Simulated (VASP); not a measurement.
# SnO2 (R3m) in VASP: single point with r2SCAN

Aim: the single point of SnO2 with r2SCAN.

Program: VASP 6.6.1. These are calculated values, not measurements. Logs are shortened: lines on timing, memory, paths and dates and some standing lists are left out, and cuts for length are marked.

### 1 The cell of the first run

It takes space group R3m (No. 160, trigonal). The conventional cell has a = 6.419 Å, b = 6.419 Å, c = 13.065 Å, α = 90.00°, β = 90.00°, γ = 120.00°. Within 2.7 Å of Sn (site symmetry 3m) lie 6 O at 2.07 to 2.12 Å. Within 2.8 Å of Sn (site symmetry m) lie 6 O at 2.09 Å. Within 2.8 Å of O (site symmetry 3m) lie 3 Sn at 2.09 Å and 3 O at 2.69 Å. O (site symmetry m) has 3 Sn at 2.09 to 2.12 Å and 3 O at 2.69 Å within 2.8 Å. Within 2.8 Å of O (site symmetry 3m) lie 3 Sn at 2.09 Å and 3 O at 2.69 Å. O (site symmetry m) has 3 Sn at 2.07 to 2.09 Å and 3 O at 2.69 Å within 2.7 Å.

### 2 Single point, r2SCAN (atom 1 (Sn) moved -0.060 Å along Cartesian [0 0 1])

Input file POSCAR:

```
SnO2
1.0
    0.0000000000      3.7061740619      4.3549526356
   -3.2096408885     -1.8530870310      4.3549526356
    3.2096408885     -1.8530870310      4.3549526356
Sn O
4 8
Direct
    0.4954075275      0.4954075276      0.4954075276
    0.5000000000      0.0000000000      0.0000000000
    0.0000000000      0.0000000000      0.5000000000
    0.0000000000      0.5000000000      0.0000000000
    0.2412464623      0.2412464623      0.2412464623
    0.2412464623      0.7412464623      0.7412464623
    0.7412464623      0.7412464623      0.2412464623
    0.7412464623      0.2412464623      0.7412464623
    0.7587535377      0.7587535377      0.7587535377
    0.7587535377      0.2587535377      0.2587535377
    0.2587535377      0.2587535377      0.7587535377
    0.2587535377      0.7587535377      0.2587535377
```

Input file INCAR.step1:

```
SYSTEM = SnO2
PREC = Accurate
ENCUT = 520
ISMEAR = 0
SIGMA = 0.05
LREAL = .FALSE.
LASPH = .TRUE.
NELM = 100
NBANDS = 64
GGA = PE
ALGO = Normal
EDIFF = 1E-4
LWAVE = .TRUE.
LCHARG = .FALSE.
```

Input file INCAR.step2:

```
SYSTEM = SnO2
PREC = Accurate
ENCUT = 520
EDIFF = 1E-6
ISMEAR = 0
SIGMA = 0.05
LREAL = .FALSE.
LASPH = .TRUE.
NELM = 100
ALGO = Normal
ISIF = 2
LWAVE = .FALSE.
LCHARG = .FALSE.
METAGGA = R2SCAN
LMIXTAU = .TRUE.
NBANDS = 64
ISTART = 1
```

Input file KPOINTS:

```
regular mesh
0
G
  6 6 6
  0 0 0
```

Potentials or basis: VASP PAW PBE potentials, release 64 (Sn_d, O).

On the command line:

```sh
cat potpaw_PBE.64/Sn_d/POTCAR potpaw_PBE.64/O/POTCAR > POTCAR
cp INCAR.step1 INCAR
mpirun -np 1 vasp_std > vasp.out
cp INCAR.step2 INCAR
mpirun -np 1 vasp_std > vasp.out
```

OUTCAR:

```text
SYSTEM = SnO2
   PREC = Accurate
   ENCUT = 520
   EDIFF = 1E-6
   ISMEAR = 0
   LREAL = .FALSE.
   LASPH = .TRUE.
   NELM = 100
   ISIF = 2
   METAGGA = R2SCAN
   ISTART = 1

 ion  position               nearest neighbor table
   1  0.495  0.495  0.495-  11 2.07  12 2.07  10 2.07   6 2.12   8 2.12   7 2.12   3 3.21   4 3.21
                             2 3.21   2 3.21   4 3.21   3 3.21
   2  0.500  0.000  0.000-   7 2.09   8 2.09  11 2.09  12 2.09   5 2.09   9 2.09   3 3.21   4 3.21
                             3 3.21   4 3.21   1 3.21   1 3.21
   3  0.000  0.000  0.500-   5 2.09   6 2.09   9 2.09  10 2.09   8 2.09  12 2.09   2 3.21   2 3.21
                             4 3.21   4 3.21   1 3.21   1 3.21
   4  0.000  0.500  0.000-   5 2.09   6 2.09   9 2.09  10 2.09   7 2.09  11 2.09   2 3.21   2 3.21
                             3 3.21   3 3.21   1 3.21   1 3.21
   5  0.241  0.241  0.241-   3 2.09   4 2.09   2 2.09
   6  0.241  0.741  0.741-   3 2.09   4 2.09   1 2.12
   7  0.741  0.741  0.241-   2 2.09   4 2.09   1 2.12
   8  0.741  0.241  0.741-   2 2.09   3 2.09   1 2.12
   9  0.759  0.759  0.759-   3 2.09   4 2.09   2 2.09
  10  0.759  0.259  0.259-   1 2.07   3 2.09   4 2.09
  11  0.259  0.259  0.759-   1 2.07   2 2.09   4 2.09
  12  0.259  0.759  0.259-   1 2.07   2 2.09   3 2.09

  LATTYP: Found a trigonal (rhomboedric) cell.
 ALAT       =     5.7185084275
 COS(alpha) =     0.3699466100

  Lattice vectors:

 A1 = (   0.0000000000,   3.7061740619,   4.3549526356)
 A2 = (  -3.2096408885,  -1.8530870310,   4.3549526356)
 A3 = (   3.2096408885,  -1.8530870310,   4.3549526356)

Analysis of symmetry for initial positions (statically):
=====================================================================
 Subroutine PRICEL returns:
 Original cell was already a primitive cell.

 Routine SETGRP: Setting up the symmetry group for a
 trigonal (rhombohedral) supercell.

 Subroutine GETGRP returns: Found  6 space group operations
 (whereof  6 operations were pure point group operations)
 out of a pool of 12 trial point group operations.

The static configuration has the point symmetry C_3v.

Analysis of symmetry for dynamics (positions and initial velocities):
=====================================================================
 Subroutine PRICEL returns:
 Original cell was already a primitive cell.
[... 137 lines left out ...]
   TEBEG  =    0.0;   TEEND  =   0.0 temperature during run
   PSTRESS=    0.0 pullay stress
   NELECT =     104.0000    total number of electrons
   NUPDOWN=      -1.0000    fix difference up-down
   EMIN   =  10.00;   EMAX   =-10.00  energy-range for DOS
   EFERMI =   0.00;   METHOD = LEGACY
   ISMEAR =     0;   SIGMA  =   0.05  broadening in eV -4-tet -1-fermi 0-gaus
   EFERMI_NEDOS =   21; number of points for ismear=-14 and -15
   IALGO  =     38    algorithm
   IMIX   =      4    mixing-type and parameters
     AMIX     =   0.40;   BMIX     =  1.00
     AMIX_MAG =   1.60;   BMIX_MAG =  1.00
  volume/ion in A,a.u.               =      12.95        87.40
  Fermi-wavevector in a.u.,A,eV,Ry     =   1.431936  2.705967 27.897942  2.050441
  Thomas-Fermi vector in A             =   2.551618
   LORBIT       =      0    0 simple, 1 ext, 2 COOP (PROOUT), +10 PAW based schemes
   METAGGA = R2SCAN    functional components
   LHFCALC =     F    Hartree Fock is set to
   AEXX    =    0.0000 exact exchange contribution
   IVDW    =     0    specifies the selected vdW correction
   LEPSILON=     F    determine dielectric tensor
   LRPA    =     F    only Hartree local field effects (RPA)
 non-spin polarized calculation
 Gauss-broadening in eV      SIGMA  =   0.05
  energy-cutoff  :      520.00
  volume of cell :      155.41
 maximum number of plane-waves:      4210
 NGX is ok and might be reduce to    48

 number of electron     103.9999997 magnetization

 Free energy of the ion-electron system (eV)
  ---------------------------------------------------
  ext. energy  EPLUGINS =         0.00000000
  ---------------------------------------------------
  free energy    TOTEN  =      -166.68003177 eV

  energy without entropy =     -166.68003177  energy(sigma->0) =     -166.68003177

 E-fermi :   4.6693     XC(G=0): -11.4544

 val. band max:        4.3950184743   @ k =   0.0000   0.0000   0.0000
 cond. band min:       6.7777529016   @ k =   0.0000   0.0000   0.0000
 fundamental gap:      2.3827344273
 Fermi energy:         4.6693014380

 k-point     1 :       0.0000    0.0000    0.0000
  band No.  band energies     occupation
      1     -17.1179      2.00000
      2     -17.1179      2.00000
      3     -17.1150      2.00000
      4     -16.4424      2.00000
      5     -16.0618      2.00000
      6     -16.0618      2.00000
[... 1597 lines left out ...]
     63      15.0445      0.00000
     64      15.1994      0.00000

 [... further k-points ...]

------------------------ aborting loop because EDIFF is reached ----------------------------------------

  FORCE on cell =-STRESS in cart. coord.  units (eV):
  Direction    XX          YY          ZZ          XY          YZ          ZX
  --------------------------------------------------------------------------------------
  -------------------------------------------------------------------------------------
  Total        1.5493329      1.5493329      0.3993404      0.0000000     -0.0000000      0.0000000
  in kB       15.9723334     15.9723334      4.1168671      0.0000000     -0.0000000      0.0000000
  external PRESSURE =      12.0205113 kB  Pullay stress =       0.0000000 kB

 VOLUME and BASIS-vectors are now :
 -----------------------------------------------------------------------------
  energy-cutoff  :      520.00
  volume of cell :      155.41
      direct lattice vectors                 reciprocal lattice vectors
     0.000000000  3.706174062  4.354952636     0.000000000  0.179880021  0.076541208
    -3.209640889 -1.853087031  4.354952636    -0.155780667 -0.089940010  0.076541207
     3.209640889 -1.853087031  4.354952636     0.155780667 -0.089940010  0.076541207

 POSITION                                       TOTAL-FORCE (eV/Angst)
 -----------------------------------------------------------------------------------
      0.00000     -0.00000      6.47243         0.000000     -0.000000      0.728633
      0.00000      1.85309      2.17748         0.000000      0.211694      0.131008
      1.60482     -0.92654      2.17748         0.183332     -0.105847      0.131008
     -1.60482     -0.92654      2.17748        -0.183332     -0.105847      0.131008
      0.00000     -0.00000      3.15185         0.000000     -0.000000      0.062337
      0.00000     -1.85309      7.50680         0.000000      0.146587     -0.088253
     -1.60482      0.92654      7.50680         0.126948     -0.073293     -0.088253
      1.60482      0.92654      7.50680        -0.126948     -0.073293     -0.088253
      0.00000     -0.00000      9.91301         0.000000      0.000000     -0.118276
      0.00000      1.85309      5.55805         0.000000      0.179123     -0.266987
      1.60482     -0.92654      5.55805         0.155125     -0.089561     -0.266987
     -1.60482     -0.92654      5.55805        -0.155125     -0.089561     -0.266987
 -----------------------------------------------------------------------------------
    total drift:                               -0.000000      0.000000     -0.000153

  FREE ENERGIE OF THE ION-ELECTRON SYSTEM (eV)
  ---------------------------------------------------
  free  energy   TOTEN  =      -166.6800317709 eV

  energy  without entropy=     -166.6800317709  energy(sigma->0) =     -166.68003177
```

OUTCAR.step1:

```text
SYSTEM = SnO2
   PREC = Accurate
   ENCUT = 520
   ISMEAR = 0
   LREAL = .FALSE.
   LASPH = .TRUE.
   NELM = 100
[... 1873 lines left out ...]
      0.00000      1.85309      5.55805         0.000000      0.188868     -0.678981
      1.60482     -0.92654      5.55805         0.163564     -0.094434     -0.678981
     -1.60482     -0.92654      5.55805        -0.163564     -0.094434     -0.678981
 -----------------------------------------------------------------------------------
    total drift:                               -0.000000      0.000000     -0.000661

  FREE ENERGIE OF THE ION-ELECTRON SYSTEM (eV)
  ---------------------------------------------------
  free  energy   TOTEN  =       -72.5351421606 eV

  energy  without entropy=      -72.5351421606  energy(sigma->0) =      -72.53514216
```

OSZICAR.step1:

```text
N       E                     dE             d eps       ncg     rms          rms(c)
DAV:   1     0.158967039191E+04    0.15897E+04   -0.48957E+04  4848   0.253E+03
DAV:   2     0.257565233617E+03   -0.13321E+04   -0.12623E+04  4328   0.794E+02
DAV:   3    -0.565734519168E+02   -0.31414E+03   -0.30627E+03  4448   0.277E+02
DAV:   4    -0.837610582724E+02   -0.27188E+02   -0.26870E+02  5024   0.903E+01
DAV:   5    -0.845525361225E+02   -0.79148E+00   -0.78918E+00  4760   0.162E+01    0.217E+01
DAV:   6    -0.722960046561E+02    0.12257E+02   -0.42289E+01  6384   0.699E+01    0.811E+00
DAV:   7    -0.726060854353E+02   -0.31008E+00   -0.51331E+00  4584   0.926E+00    0.460E+00
DAV:   8    -0.725656182346E+02    0.40467E-01   -0.65066E-01  5880   0.598E+00    0.120E+00
DAV:   9    -0.725322754176E+02    0.33343E-01   -0.20209E-01  6112   0.454E+00    0.217E-01
DAV:  10    -0.725345610774E+02   -0.22857E-02   -0.19441E-02  5184   0.106E+00    0.111E-01
DAV:  11    -0.725351169404E+02   -0.55586E-03   -0.15668E-03  5144   0.272E-01    0.327E-02
DAV:  12    -0.725351421606E+02   -0.25220E-04   -0.83617E-05  2744   0.636E-02
   1 F= -.72535142E+02 E0= -.72535142E+02  d E =-.461667E-14
```

It took 21 min on 1 thread of Intel Xeon Platinum 8488C (Sapphire Rapids), shared host; peak memory 0.5 GiB.

What came out:

```yaml
Free_energy: -166.6800 eV
Pressure: 1.2 GPa
Largest_force: 0.729 eV/Å
Band_gap_on_the_k_mesh: 2.38 eV
```

Forces in eV/Å, atoms in the order of the input:
```
Sn   0.000  0.000  0.729
Sn   0.000  0.212  0.131
Sn   0.183 -0.106  0.131
Sn  -0.183 -0.106  0.131
O    0.000  0.000  0.062
O    0.000  0.147 -0.088
O    0.127 -0.073 -0.088
O   -0.127 -0.073 -0.088
O    0.000  0.000 -0.118
O    0.000  0.179 -0.267
O    0.155 -0.090 -0.267
O   -0.155 -0.090 -0.267
```

Stress tensor (GPa, compression positive):
```
1.60 0.00 0.00
0.00 1.60 0.00
0.00 0.00 0.41
```

Caveat: the cell differs from its parent crystal (atom 1 (Sn) moved -0.060 Å along Cartesian [0 0 1]); the PAW data sets were made with another functional, which shifts forces and pressure a little; spin-orbit coupling is left out, which moves the levels of the heavy elements.
